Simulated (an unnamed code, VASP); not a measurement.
**InSe: VASP beside the unnamed code**

The input INCAR:

```
  ALGO = Normal
  EDIFF = 1E-6
  ENCUT = 520
  GGA = PS
  ISIF = 2
  ISMEAR = 0
  KPAR = 4
  LASPH = True
  LCHARG = False
  LREAL = False
  LWAVE = False
  NBANDS = 27
  NELM = 60
  PREC = Accurate
  SIGMA = 0.03
```

The input KPOINTS:

```
k-points
0
Gamma
  12 12 12
```

POSCAR

```
InSe
1.0
    1.9999996503      1.1547003365      8.3166700000
   -1.9999996503      1.1547003365      8.3166700000
    0.0000000000     -2.3094006730      8.3166700000
In Se
2 2
Direct
    0.0000000000      0.0000000000      0.0000000000
    0.1122000000      0.1122000000      0.1122000000
    0.6155000000      0.6155000000      0.6155000000
    0.8504047279      0.8219779685      0.8219779685
```

Input for the unnamed code:

```yaml
crystal:
  lattice:
    - [1.9999996503, 1.1547003365, 8.31667]
    - [-1.9999996503, 1.1547003365, 8.31667]
    - [0.0, -2.309400673, 8.31667]
  atoms:
    - { symbol: In, position: [0.0, 0.0, 0.0] }
    - { symbol: In, position: [0.1122, 0.1122, 0.1122] }
    - { symbol: Se, position: [0.6155, 0.6155, 0.6155] }
    - { symbol: Se, position: [0.8504047279, 0.8219779685, 0.8219779685] }
basis:
  ecutwfc: 420
kpoints:
  mp_grid: { grid: [12, 12, 12] }
hamiltonian:
  xc: pbesol
scf:
  occupations: { method: gaussian, width: 0.03 }
output:
  forces: true
  stress: true
  eigenvalues: true
```

Alike in both runs: task single point; functional PBEsol; k mesh 12 × 12 × 12; occupations gaussian, width 0.03 eV; no spin polarisation.

```csv
,VASP,unnamed code
version,VASP 6.6.1,unnamed code
potentials or method,"VASP PAW PBE potentials, release 64 (In_d, Se)","scalar-relativistic, plane waves, PAW"
plane-wave cutoff (eV),520,420
valence electrons in the cell,38,58
```

The unnamed code gave:

- gap on the k mesh at the Fermi level (eV): 0.32
- least direct gap on the mesh (eV): 0.32
- pressure (GPa): -0.1
- traceless stress, the component that is largest in VASP (GPa): -0.49
- rms of the force components (eV/Å): 0.140

Problem. Which values does VASP return?

Solution. gap on the k mesh at the Fermi level (eV): 0.30; least direct gap on the mesh (eV): 0.30; pressure (GPa): 0.0; traceless stress, the component that is largest in VASP (GPa): -0.49; rms of the force components (eV/Å): 0.140.

VASP's potentials were made for PBE, not for PBEsol. Atom by atom the forces differ by 0.011 eV/Å (rms over components). VASP's potentials hold 38 valence electrons a cell and the unnamed code's 58, so a difference there can come from the potentials and not from the codes.

Run times:

|  | VASP | unnamed code |
| --- | --- | --- |
| wall time | not given | 21 s |
| run on | 4 cores (one MPI rank each) | 2 threads |
| processor | virtual AMD Turin | AMD EPYC 9R45 (Zen 5) |
| launch command | `mpirun -np 4 vasp_std > vasp.out` | `dft run input.yaml --threads 2 --pin off --max-ram 5120MiB --backend cpu --events-out ev --progress --plain --runs-dir out` |

Each time is that of a single run on a host shared with other jobs, which can slow it. A time includes anything else that the run computed. The unnamed code was a development build.
